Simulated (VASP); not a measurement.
# CF4 in VASP: a series of runs

CF4 is run at these levels: LDA; tasks: single point.

All numbers are computed with VASP 6.6.1; they aren't measurements. Logs are shortened: lines on timing, memory, paths and dates and some standing lists are left out, and cuts for length are marked.

### 1 The cell of the first run

The cell holds an amorphous packing of atoms, 40 atoms: a = 8.996 Å, b = 8.996 Å, c = 8.996 Å, α = 90.00°, β = 90.00°, γ = 90.00°.

### 2 Single point, LDA

INCAR

```
SYSTEM = CF4
ALGO     = Normal         ! electronic algorithm
EDIFF    = 1E-7           ! SCF threshold, eV
ENCUT    = 520            ! plane-wave cutoff, eV
GGA      = CA             ! functional
ISIF     = 2              ! what is computed and relaxed
ISMEAR   = -1             ! smearing method
LASPH    = .TRUE.         ! aspherical terms in the spheres
LCHARG   = .FALSE.        ! write CHGCAR
LREAL    = Auto         
LWAVE    = .FALSE.        ! write WAVECAR
NBANDS   = 154            ! bands
NELM     = 60             ! most SCF steps
PREC     = Accurate       ! precision mode
SIGMA    = 0.05           ! smearing width, eV
```

KPOINTS

```
k-points
0
G
  1 1 1
  0 0 0
```

POSCAR

```
CF4
1.0
    8.9958830000      0.0000000000      0.0000000000
    0.0000000000      8.9958830000      0.0000000000
    0.0000000000      0.0000000000      8.9958830000
C F
8 32
Direct
    0.3128986893      0.1293591746      0.5121453892
    0.3419564261      0.5351003342      0.9031687051
    0.8788464679      0.5543535860      0.9091381024
   -0.0372614895      0.6989419493      0.4138115180
    0.6755868212      0.3471032249      0.2516929133
    0.4728385196      0.8515339739      0.2342960663
    0.1909762499      0.1204662177      0.9757463497
    0.6583122524      0.9940880734      0.6868475279
    0.3987157236      0.1890197994      0.6202281644
    0.2990145603     -0.0159183929      0.5185038534
    0.1814163212      0.1914208978      0.5090328543
    0.3814522710      0.1655535093      0.3824527287
    0.2304387463      0.6176269745      0.9564264008
    0.4135669617      0.4772738818      1.0227233947
    0.2863643291      0.4301523263      0.8262890925
    0.4287739180      0.6215732241      0.8202529980
    0.9310147764      0.6521427635      1.0069161638
    0.9594944710      0.4290184743      0.9008009553
    0.7444405402      0.5256515675      0.9477113030
    0.8857607419      0.6195500764      0.7786895405
    0.0275125855      0.7389269069      0.5412809393
    0.0650853285      0.6356352122      0.3281834590
   -0.1362512163      0.5884024948      0.4465487157
   -0.1015798004      0.8094147067      0.3518720730
    0.5886025863      0.4685032031      0.2763819850
    0.6791106554      0.2766932385      0.3812632957
    0.6151035979      0.2616974898      0.1493460953
    0.8109487418      0.3838089046      0.2119858606
    0.4961825315      0.7572019334      0.1259909672
    0.5572549132      0.8198528149      0.3519054216
    0.5182259485      0.9836944300      0.1844510428
    0.3387660778      0.8640396946      0.2826070548
    0.2981252646      0.2090178363      1.0357960414
    0.1018465892      0.0706990075      1.0868527303
    0.1049591241      0.2039933156      0.8775014081
    0.2550944693      0.0145066360      0.9061811942
    0.6957182524      1.1166441360      0.7671286965
    0.5398136014      0.9300365512      0.7447184451
    0.6426495320      1.0381304426      0.5495180406
    0.7632046793      0.8898292697      0.7020544843
```

Potentials or basis: VASP PAW LDA potentials, release 64 (C, F).

On the command line:

```console
$ cat potpaw_LDA.64/C/POTCAR potpaw_LDA.64/F/POTCAR > POTCAR
$ mpirun -np 1 vasp_gam > vasp.out
```

OUTCAR:

```text
SYSTEM = CF4
   EDIFF = 1E-7
   ENCUT = 520
   GGA = CA
   ISIF = 2
   ISMEAR = -1
   LASPH = .TRUE.
   LREAL = Auto
   NELM = 60
   PREC = Accurate

 ion  position               nearest neighbor table
   1  0.313  0.129  0.512-  11 1.31  10 1.31   9 1.35  12 1.36
   2  0.342  0.535  0.903-  15 1.27  16 1.33  13 1.34  14 1.36
   3  0.879  0.554  0.909-  19 1.28  20 1.31  17 1.33  18 1.34
   4  0.963  0.699  0.414-  24 1.28  22 1.33  21 1.34  23 1.37
   5  0.676  0.347  0.252-  28 1.31  27 1.32  26 1.33  25 1.36
   6  0.473  0.852  0.234-  32 1.29  29 1.31  30 1.33  31 1.33
   7  0.191  0.120  0.976-  36 1.28  34 1.36  33 1.36  35 1.39
   8  0.658  0.994  0.687-  39 1.31  38 1.32  40 1.34  37 1.36
   9  0.399  0.189  0.620-   1 1.35
  10  0.299  0.984  0.519-   1 1.31
  11  0.181  0.191  0.509-   1 1.31
  12  0.381  0.166  0.382-   1 1.36
  13  0.230  0.618  0.956-   2 1.34
  14  0.414  0.477  0.023-   2 1.36
[... 24 lines left out ...]
  39  0.643  0.038  0.550-   8 1.31
  40  0.763  0.890  0.702-   8 1.34

  LATTYP: Found a simple cubic cell.
 ALAT       =     8.9958830000

  Lattice vectors:

 A1 = (   8.9958830000,   0.0000000000,   0.0000000000)
 A2 = (   0.0000000000,   8.9958830000,   0.0000000000)
 A3 = (   0.0000000000,   0.0000000000,   8.9958830000)

Analysis of symmetry for initial positions (statically):
=====================================================================
 Subroutine PRICEL returns:
 Original cell was already a primitive cell.

 Routine SETGRP: Setting up the symmetry group for a
 simple cubic supercell.

 Subroutine GETGRP returns: Found  1 space group operations
 (whereof  1 operations were pure point group operations)
 out of a pool of 48 trial point group operations.

The static configuration has the point symmetry C_1 .

Analysis of symmetry for dynamics (positions and initial velocities):
=====================================================================
 Subroutine PRICEL returns:
 Original cell was already a primitive cell.

 Routine SETGRP: Setting up the symmetry group for a
 simple cubic supercell.

 Subroutine GETGRP returns: Found  1 space group operations
 (whereof  1 operations were pure point group operations)
 out of a pool of 48 trial point group operations.

The dynamic configuration has the point symmetry C_1 .

 Subroutine INISYM returns: Found  1 space group operations
 (whereof  1 operations are pure point group operations),
 and found     1 'primitive' translations

----------------------------------------------------------------------------------------

                                     Primitive cell

  volume of cell :     728.0000

  direct lattice vectors                    reciprocal lattice vectors
     8.995883000  0.000000000  0.000000000     0.111161962  0.000000000  0.000000000
     0.000000000  8.995883000  0.000000000     0.000000000  0.111161962  0.000000000
     0.000000000  0.000000000  8.995883000     0.000000000  0.000000000  0.111161962

  length of vectors
     8.995883000  8.995883000  8.995883000     0.111161962  0.111161962  0.111161962

  position of ions in fractional coordinates (direct lattice)
     0.312898689  0.129359175  0.512145389
     0.341956426  0.535100334  0.903168705
     0.878846468  0.554353586  0.909138102
     0.962738511  0.698941949  0.413811518
     0.675586821  0.347103225  0.251692913
     0.472838520  0.851533974  0.234296066
[... 32 lines left out ...]
     0.642649532  0.038130443  0.549518041
     0.763204679  0.889829270  0.702054484

  ion indices of the primitive-cell ions
   primitive index   ion index
                 1           1
                 2           2
                 3           3
                 4           4
                 5           5
                 6           6
[... 32 lines left out ...]
                39          39
                40          40

----------------------------------------------------------------------------------------

 KPOINTS: k-points

Automatic generation of k-mesh.
 Grid dimensions read from file:
 generate k-points for:    1    1    1

 Generating k-lattice:

  Cartesian coordinates                     Fractional coordinates (reciprocal lattice)
     0.111161962  0.000000000  0.000000000     1.000000000  0.000000000  0.000000000
     0.000000000  0.111161962  0.000000000     0.000000000  1.000000000  0.000000000
     0.000000000  0.000000000  0.111161962     0.000000000  0.000000000  1.000000000

  Length of vectors
     0.111161962  0.111161962  0.111161962

  Shift w.r.t. Gamma in fractional coordinates (k-lattice)
     0.000000000  0.000000000  0.000000000

 Subroutine IBZKPT returns following result:
 ===========================================

 Found      1 irreducible k-points:

 Following reciprocal coordinates:
            Coordinates               Weight
  0.000000  0.000000  0.000000      1.000000
   k-points           NKPTS =      1   k-points in BZ     NKDIM =      1   number of bands    NBANDS=    154
   number of dos      NEDOS =    301   number of ions     NIONS =     40
   total plane-waves  NPLWV = 343000
   dimension x,y,z NGX =    70 NGY =   70 NGZ =   70
   dimension x,y,z NGXF=   140 NGYF=  140 NGZF=  140
   ions per type =               8  32
   NGX,Y,Z   is equivalent  to a cutoff of  12.94, 12.94, 12.94 a.u.
   NGXF,Y,Z  is equivalent  to a cutoff of  25.87, 25.87, 25.87 a.u.
 SYSTEM =  CF4
   PREC   = accura    normal or accurate (medium, high low for compatibility)
   ISTART =      0    job   : 0-new  1-cont  2-samecut
   ICHARG =      2    charge: 1-file 2-atom 10-const
   ISPIN  =      1    spin polarized calculation?
   LNONCOLLINEAR =      F non collinear calculations
   LSORBIT =      F    spin-orbit coupling
   LASPH  =      T    aspherical Exc in radial PAW
   ENCUT  =  520.0 eV  38.22 Ry    6.18 a.u.  16.73 16.73 16.73*2*pi/ulx,y,z
   NELM   =     60;   NELMIN=  2; NELMDL= -5     # of ELM steps
   EDIFF  = 0.1E-06   stopping-criterion for ELM
   LREAL  =      T    real-space projection
   EDIFFG = 0.1E-05   stopping-criterion for IOM
   NSW    =      0    number of steps for IOM
   IBRION =     -1    ionic relax: 0-MD 1-quasi-New 2-CG
   NFREE  =      0    steps in history (QN), initial steepest desc. (CG)
   ISIF   =      2    stress and relaxation
   ISYM   =      2    0-nonsym 1-usesym 2-fastsym
   POTIM  = 0.5000    time-step for ionic-motion
   TEBEG  =    0.0;   TEEND  =   0.0 temperature during run
   PSTRESS=    0.0 pullay stress
   NELECT =     256.0000    total number of electrons
   NUPDOWN=      -1.0000    fix difference up-down
   EMIN   =  10.00;   EMAX   =-10.00  energy-range for DOS
   EFERMI =   0.00;   METHOD = LEGACY
   ISMEAR =    -1;   SIGMA  =   0.05  broadening in eV -4-tet -1-fermi 0-gaus
   EFERMI_NEDOS =   21; number of points for ismear=-14 and -15
   IALGO  =     38    algorithm
   IMIX   =      4    mixing-type and parameters
     AMIX     =   0.40;   BMIX     =  1.00
     AMIX_MAG =   1.60;   BMIX_MAG =  1.00
  volume/ion in A,a.u.               =      18.20       122.82
  Fermi-wavevector in a.u.,A,eV,Ry     =   1.155521  2.183617 18.166878  1.335228
  Thomas-Fermi vector in A             =   2.292148
   LORBIT       =      0    0 simple, 1 ext, 2 COOP (PROOUT), +10 PAW based schemes
   GGA     = CA    functional components
   LHFCALC =     F    Hartree Fock is set to
   AEXX    =    0.0000 exact exchange contribution
   IVDW    =     0    specifies the selected vdW correction
   LEPSILON=     F    determine dielectric tensor
   LRPA    =     F    only Hartree local field effects (RPA)
 non-spin polarized calculation
  energy-cutoff  :      520.00
  volume of cell :      728.00
 maximum number of plane-waves:      9775
 NGX is ok and might be reduce to    70
   NGX = 33   NGY = 33   NGZ = 33

 number of electron     256.0000021 magnetization

 Free energy of the ion-electron system (eV)
  ---------------------------------------------------
  ext. energy  EPLUGINS =         0.00000000
  ---------------------------------------------------
  free energy    TOTEN  =      -226.27088948 eV

  energy without entropy =     -226.27088948  energy(sigma->0) =     -226.27088948

 E-fermi :  -5.0348     XC(G=0):  -6.9513

 val. band max:       -6.3931972721   @ k =   0.0000   0.0000   0.0000
 cond. band min:       2.2124668109   @ k =   0.0000   0.0000   0.0000
 fundamental gap:      8.6056640830
 Fermi energy:        -5.0348372353

 k-point     1 :       0.0000    0.0000    0.0000
  band No.  band energies     occupation
      1     -31.3210      2.00000
      2     -31.2013      2.00000
      3     -31.1659      2.00000
      4     -31.1308      2.00000
      5     -31.0784      2.00000
      6     -31.0057      2.00000
[... 132 lines left out ...]
    139       5.3367      0.00000
    140       5.4639      0.00000
 [bands above 140 left out]

------------------------ aborting loop because EDIFF is reached ----------------------------------------

  FORCE on cell =-STRESS in cart. coord.  units (eV):
  Direction    XX          YY          ZZ          XY          YZ          ZX
  --------------------------------------------------------------------------------------
  -------------------------------------------------------------------------------------
  Total        3.0306598     -0.7630337     -1.5627254     -0.6755512      2.0163497     -0.6143351
  in kB        6.6698547     -1.6792792     -3.4392350     -1.4867482      4.4375683     -1.3520243
  external PRESSURE =       0.5171135 kB  Pullay stress =       0.0000000 kB

 VOLUME and BASIS-vectors are now :
 -----------------------------------------------------------------------------
  energy-cutoff  :      520.00
  volume of cell :      728.00
      direct lattice vectors                 reciprocal lattice vectors
     8.995883000  0.000000000  0.000000000     0.111161962  0.000000000  0.000000000
     0.000000000  8.995883000  0.000000000     0.000000000  0.111161962  0.000000000
     0.000000000  0.000000000  8.995883000     0.000000000  0.000000000  0.111161962

 POSITION                                       TOTAL-FORCE (eV/Angst)
 -----------------------------------------------------------------------------------
      2.81480      1.16370      4.60720         1.234007      1.193820     -1.358261
      3.07620      4.81370      8.12480         0.233313      1.285479      1.998480
      7.90600      4.98690      8.17850         1.569277      0.439692     -0.235824
      8.66068      6.28760      3.72260         0.492899     -2.822607      1.575376
      6.07750      3.12250      2.26420        -1.195995      0.545355      1.042025
      4.25360      7.66030      2.10770         2.196514      1.458192      0.442738
[... 32 lines left out ...]
      5.78120      0.34302      4.94340        -0.233269     -0.435647     -0.571858
      6.86570      8.00480      6.31560         0.616210      0.496327     -0.590975
 -----------------------------------------------------------------------------------
    total drift:                                0.011740      0.001002     -0.001588

  FREE ENERGIE OF THE ION-ELECTRON SYSTEM (eV)
  ---------------------------------------------------
  free  energy   TOTEN  =      -226.2708894839 eV

  energy  without entropy=     -226.2708894838  energy(sigma->0) =     -226.27088948
```

Run time: 3.9 min. Hardware: 1 thread of AMD EPYC 7R43 (Zen 3), shared host; peak memory 0.45 GiB.

Results:

```
Free energy            : -226.2709 eV
Pressure               : 0.1 GPa
Largest force          : 3.270 eV/Å
Band gap on the k mesh : 8.61 eV
```

Forces in eV/Å, atoms in the order of the input:
```
C    1.234  1.194 -1.358
C    0.233  1.285  1.998
C    1.569  0.440 -0.236
C    0.493 -2.823  1.575
C   -1.196  0.545  1.042
C    2.197  1.458  0.443
C   -1.141  2.651  0.893
C    0.979  0.226  1.692
F   -0.909 -0.838 -0.117
F    0.236  0.026  0.871
F   -0.575  0.224  0.558
F   -0.166 -0.363  0.407
F   -0.038  0.387  0.084
F    0.174  0.550 -0.959
F   -0.516 -1.766 -1.544
F    0.258 -0.302  0.356
F    0.750 -0.234  0.586
F   -0.242  0.580  0.546
F   -1.992 -0.803  0.164
F   -0.263  0.168 -0.997
F   -0.097  0.316 -0.162
F    0.127  0.455 -0.440
F    0.130  0.922 -0.194
F   -0.674  1.166 -0.800
F    0.739 -0.428 -0.741
F    0.286 -0.449  0.080
F   -0.126  0.021 -0.207
F    0.345  0.385 -0.186
F   -0.596 -0.933 -0.139
F    0.427 -0.681  0.122
F   -0.046  0.536 -0.304
F   -1.927 -0.626 -0.485
F   -1.121 -0.569 -0.405
F    0.756  0.318 -1.072
F    1.233 -1.337  1.395
F    0.369 -1.398 -0.783
F   -0.238 -0.884 -0.254
F   -1.056  0.517 -0.267
F   -0.233 -0.436 -0.572
F    0.616  0.496 -0.591
```

Stress tensor (GPa, compression positive):
```
 0.67 -0.15 -0.14
-0.15 -0.17  0.44
-0.14  0.44 -0.34
```

Caveat: the k points lie up to 0.70 Å⁻¹ apart.

### 3 Single point, LDA

INCAR

```
  PREC = Accurate
  ENCUT = 520
  EDIFF = 1E-6
  ISMEAR = -1
  SIGMA = 0.05
  LREAL = Auto
  LASPH = True
  NELM = 80
  ALGO = Normal
  ISIF = 2
  LWAVE = False
  LCHARG = True
  GGA = CA
  LELF = True
  LVHAR = True
  NBANDS = 154
```

KPOINTS

```
Automatic mesh
0
Gamma
  1 1 1
```

POSCAR

```
CF4
1.0
    8.9958830000      0.0000000000      0.0000000000
    0.0000000000      8.9958830000      0.0000000000
    0.0000000000      0.0000000000      8.9958830000
C F
8 32
Direct
    0.3027829508      0.1240234005      0.5293532608
    0.3311070186      0.5427149286      0.8875393333
    0.8661740043      0.5555319028      0.9036800501
   -0.0410409962      0.6803779018      0.4153566693
    0.6910383339      0.3627992939      0.2706571439
    0.4795749344      0.8484992524      0.2486693079
    0.1850624336      0.1029582088      0.9607506011
    0.6472071724      1.0030921923      0.6779545710
    0.3956476535      0.1908539718      0.6268534173
    0.2985365639     -0.0188864173      0.5521859277
    0.1765807759      0.1853514547      0.5468056888
    0.3521499779      0.1382298992      0.3968704351
    0.2386647314      0.6459732747      0.9462106166
    0.3796514472      0.4643457457      0.9965892175
    0.2711573728      0.4618557178      0.7786006110
    0.4403236458      0.6129692883      0.8180408749
    0.9335048044      0.6541436788      0.9937212389
    0.9456214582      0.4325867733      0.9020904340
    0.7283331720      0.5206159306      0.9503124929
    0.8631615151      0.6093231759      0.7677734359
    0.0149512838      0.7431065967      0.5356672602
    0.0690204619      0.6219400586      0.3429457675
   -0.1478676412      0.5882246356      0.4609886545
   -0.1034139728      0.7819577022      0.3259491036
    0.6099567991      0.4849774058      0.2487915861
    0.7181396201      0.3290060575      0.4117216731
    0.6274203433      0.2515039380      0.2041711747
    0.8203419275      0.3800516303      0.1994912562
    0.4851441487      0.7374706852      0.1486235426
    0.5862237203      0.8194303994      0.3470698763
    0.5072653791      0.9821937435      0.1854515004
    0.3551735833      0.8488660869      0.3090302531
    0.2899770929      0.1874079509      1.0153644728
    0.1024579799      0.0563591145      1.0730019499
    0.0997122795      0.1808049304      0.8713096869
    0.2434558120     -0.0124390235      0.8943535615
    0.6789439125      1.1226691143      0.7531556380
    0.5241619972      0.9431203140      0.7337689919
    0.6378584515      1.0248799367      0.5312207818
    0.7572797467      0.9053363633      0.7022656920
```

Potentials or basis: VASP PAW LDA potentials, release 64 (C, F).

On the command line:

```console
$ cat potpaw_LDA.64/C/POTCAR potpaw_LDA.64/F/POTCAR > POTCAR
$ mpirun -np 1 vasp_gam > vasp.out
```

Run time: 3.9 min. Hardware: 1 thread of AMD EPYC 7R43 (Zen 3), shared host; peak memory 0.45 GiB.

The run converged. Its results:

```
Free energy            : -226.2091 eV
Pressure               : 1.4 GPa
Largest force          : 3.984 eV/Å
Band gap on the k mesh : 8.64 eV
```

Forces in eV/Å, atoms in the order of the input:
```
C    1.630 -0.180  1.439
C   -0.223  1.733 -1.255
C    0.104 -0.046  0.477
C   -0.946  1.335  0.357
C    0.960  0.225 -0.926
C    3.476 -0.250 -1.724
C   -0.546 -0.038  0.822
C    0.562 -1.582  0.300
F    0.263 -0.208 -0.024
F   -0.453 -1.454  1.201
F   -2.638  0.899  0.108
F    0.979  1.190 -2.624
F   -0.104 -0.662 -0.758
F    0.567 -1.247  0.890
F   -1.000 -0.379  0.801
F    0.828  0.640  0.342
F   -0.783 -0.370 -0.175
F    0.378 -0.587  0.162
F    0.614  0.674 -0.157
F   -0.381  0.374 -0.287
F    0.079  0.593  0.496
F    0.508 -1.406 -0.646
F    0.442 -0.451 -0.554
F   -0.054  0.008  0.293
F    0.139 -0.199  0.883
F   -0.494  0.544 -0.075
F   -1.263 -1.190 -0.155
F    0.662  0.560  0.348
F   -0.005  0.514 -0.450
F    0.195  0.163  0.199
F   -0.092 -0.840 -0.008
F   -3.625  0.122  1.646
F    0.961  0.687  0.126
F   -0.526 -0.424  0.588
F   -0.164  0.240 -0.798
F    0.320 -0.566 -0.755
F   -0.005  1.171 -0.135
F   -0.245  0.122 -0.443
F   -0.258  0.387  0.752
F    0.139 -0.101 -0.279
```

Stress tensor (GPa, compression positive):
```
 2.24 -0.05 -0.45
-0.05  1.28 -0.04
-0.45 -0.04  0.75
```

Levels at points of the mesh, in eV from the valence-band top:
| k point | band 125 | band 126 | band 127 | band 128 | band 129 | band 130 | band 131 | band 132 |
| --- | --- | --- | --- | --- | --- | --- | --- | --- |
| (0.00, 0.00, 0.00) | -0.13 | -0.11 | -0.03 | 0.00 | 8.64 | 10.43 | 10.55 | 10.60 |

Caveat: the k points lie up to 0.70 Å⁻¹ apart.

(Continued in part 2 of 2.)
